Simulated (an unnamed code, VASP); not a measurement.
# Two plane-wave programs on Si7Ge

The input INCAR:

```
PREC = Accurate
ENCUT = 500
EDIFF = 1E-6
ISMEAR = 0
SIGMA = 0.02
LREAL = False
LASPH = True
NELM = 120
ALGO = Normal
ISIF = 2
LWAVE = False
LCHARG = False
GGA = PE
NBANDS = 56
GGA_COMPAT = False
```

File KPOINTS:

```
regular mesh
0
Gamma
  5 5 5
```

POSCAR

```
Si7Ge
1.0
   -5.5000850000      5.5000900000      0.0041900000
    0.0039570000      5.4998470000     -5.4993040000
   -5.4998260000     -0.0039410000     -5.4992880000
Si Ge
14 2
Direct
    0.6258803727      0.6265234951      0.1213582804
    0.1259011513      0.1204257592      0.6274937707
    0.9994973351      0.5000124528      0.0011167533
    0.4995089417      0.9999876983      0.5010185743
    0.4997235314      0.9999029041      0.0008575097
    0.9994625463      0.0000922158      0.5010488872
    0.4994769357      0.4999917371      0.0010720673
    0.6220621447      0.6280203712      0.6291065934
    0.1247081708      0.1247027686      0.1257385339
    0.6258481099      0.1204160987      0.6274754908
    0.1258653603      0.6264858865      0.1214967587
    0.1220663877      0.6281248777      0.6291537693
    0.6247375836      0.1246844149      0.1257146231
    0.9997562954      0.9998667639      0.0008788971
    0.0001080971      0.5001110096      0.5011841711
    0.5001077212      0.5001000571      0.5010397398
```

Input for the unnamed code:

```yaml
crystal:
  lattice:
    - [-5.500085, 5.50009, 0.00419]
    - [0.003957, 5.499847, -5.499304]
    - [-5.499826, -0.003941, -5.499288]
  atoms:
    - { symbol: Si, position: [0.6258803727, 0.6265234951, 0.1213582804] }
    - { symbol: Si, position: [0.1259011513, 0.1204257592, 0.6274937707] }
    - { symbol: Si, position: [0.9994973351, 0.5000124528, 0.0011167533] }
    - { symbol: Si, position: [0.4995089417, 0.9999876983, 0.5010185743] }
    - { symbol: Ge, position: [0.0001080971, 0.5001110096, 0.5011841711] }
    - { symbol: Si, position: [0.4997235314, 0.9999029041, 0.0008575097] }
    - { symbol: Si, position: [0.9994625463, 9.22158e-05, 0.5010488872] }
    - { symbol: Si, position: [0.4994769357, 0.4999917371, 0.0010720673] }
    - { symbol: Si, position: [0.6220621447, 0.6280203712, 0.6291065934] }
    - { symbol: Si, position: [0.1247081708, 0.1247027686, 0.1257385339] }
    - { symbol: Si, position: [0.6258481099, 0.1204160987, 0.6274754908] }
    - { symbol: Si, position: [0.1258653603, 0.6264858865, 0.1214967587] }
    - { symbol: Si, position: [0.1220663877, 0.6281248777, 0.6291537693] }
    - { symbol: Si, position: [0.6247375836, 0.1246844149, 0.1257146231] }
    - { symbol: Ge, position: [0.5001077212, 0.5001000571, 0.5010397398] }
    - { symbol: Si, position: [0.9997562954, 0.9998667639, 0.0008788971] }
basis:
  ecutwfc: 420
kpoints:
  mp_grid: { grid: [5, 5, 5] }
hamiltonian:
  xc: pbe
scf:
  occupations: { method: gaussian, width: 0.02 }
  n_extra_bands: 8
output:
  forces: true
  stress: true
  eigenvalues: true
  populations: true
  dos:
    method: { smearing: { sigma: 0.1, scheme: gaussian } }
    projected: true
    de: 0.02
  write_density: true
  write_potential: true
  elf: true
  volumetric_format: npy
```

Alike in both runs: task single point; functional PBE; k mesh 5 × 5 × 5; occupations gaussian, width 0.02 eV; no spin polarisation.

```csv
,VASP,unnamed code
version,VASP 6.6.1,unnamed code
potentials or method,"VASP PAW PBE potentials, release 64 (Si, Ge_d)","scalar-relativistic, plane waves, PAW"
plane-wave cutoff (eV),500,420
valence electrons in the cell,84,84
```

```tsv
	VASP	unnamed code	unnamed code less VASP
gap on the k mesh at the Fermi level (eV)	0.51	0.51	-0.002
least direct gap on the mesh (eV)	0.51	0.51	-0.002
pressure (GPa)	-0.1	0.0	+0.10
rms of the force components (eV/Å)	0.018	0.018	+0.0002
```

How long it took:

|  | unnamed code | VASP |
| --- | --- | --- |
| wall time | 58 s | not given |
| run on | 4 threads | 1 core |
| processor | Arm Neoverse V1 | Intel Xeon 8259CL |
| launch command | `dft run input.yaml --threads 4 --pin off --max-ram 9216MiB --backend cpu --events-out ev --progress --plain --runs-dir out` | `mpirun -np 1 vasp_std > vasp.out` |

Each run was timed once on a host shared with other jobs, which can slow it. A time includes anything else that the run computed. The unnamed code was a development build. These times show the scale of the cost.
